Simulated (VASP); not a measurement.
Set up this calculation in VASP 6.6.1, as the native input.

| Quantity | Value |
| --- | --- |
| Task | single point |
| Functional | LDA |
| Potentials or basis | VASP PAW LDA potentials, release 64 (Nb_sv, Te) |
| Cutoff | 500 eV |
| k mesh | 5 × 5 × 3 |
| Occupations | gaussian, width 0.05 eV |
| Spin | collinear spin |
| Starting moments | [0.91, -0.11, -0.11] μB |
| Fixed moment | 0.75 μB |
| Hubbard terms | Nb d U = 6.0 eV |
| Dipole correction | no |
| Further INCAR settings | ALGO = Normal; EDIFF = 1e-06; NBANDS = 24 |

The structure of NbTe2 lies in POSCAR:

```
NbTe2
1.0
    4.0628993100      0.0000000000      0.0000000000
   -2.0314496500      3.5185740100      0.0000000000
    0.0000000000      0.0000000000      6.5542998300
Nb Te
1 2
Direct
    0.0000000000      0.0000000000      0.0000000000
    0.3333333333      0.6666666667      0.2520000000
    0.6666666667      0.3333333333      0.7480000000
```

One way to write it, as run:

INCAR

```
SYSTEM = NbTe2
PREC = Accurate
ENCUT = 500
EDIFF = 1E-6
ISMEAR = 0
SIGMA = 0.05
LREAL = .False.
LASPH = .True.
NELM = 200
ALGO = Normal
ISIF = 2
LWAVE = .False.
LCHARG = .False.
ISPIN = 2
MAGMOM = 0.91 -0.11 -0.11
LORBIT = 11
NUPDOWN = 0.75
LMAXMIX = 4
LDAU = .True.
LDAUTYPE = 2
LDAUL = 2 -1
LDAUU = 6 0
LDAUJ = 0 0
LDAUPRINT = 1
NBANDS = 24
GGA_COMPAT = .False.
```

KPOINTS

```
regular mesh
0
Gamma
  5 5 3
  0 0 0
```

Potentials or basis: VASP PAW LDA potentials, release 64 (Nb_sv, Te).

Run with:

```bash
$ cat potpaw_LDA.64/Nb_sv/POTCAR potpaw_LDA.64/Te/POTCAR > POTCAR
$ mpirun -np 1 vasp_std > vasp.out
```

Results of the run:

| Quantity | Value |
| --- | --- |
| Pressure | -5.2 GPa |
| Largest force | 0.115 eV/Å |
| Net moment | 0.75 μB per cell |
| Site moments | Nb +0.68; Te -0.07 μB |
| Valence electrons inside the program's atomic spheres | Nb 10.11; Te 3.43 |

Caveat: the stress differs along the axes, from -7 to -1 GPa; the total moment is fixed, so each spin has its own Fermi level and the state may be an excited one; the U is typed as a test and isn't derived for this compound.

Wall time 2.5 min on 1 thread of Intel Xeon 8481C, with other jobs on the host, peak memory 0.2 GiB.
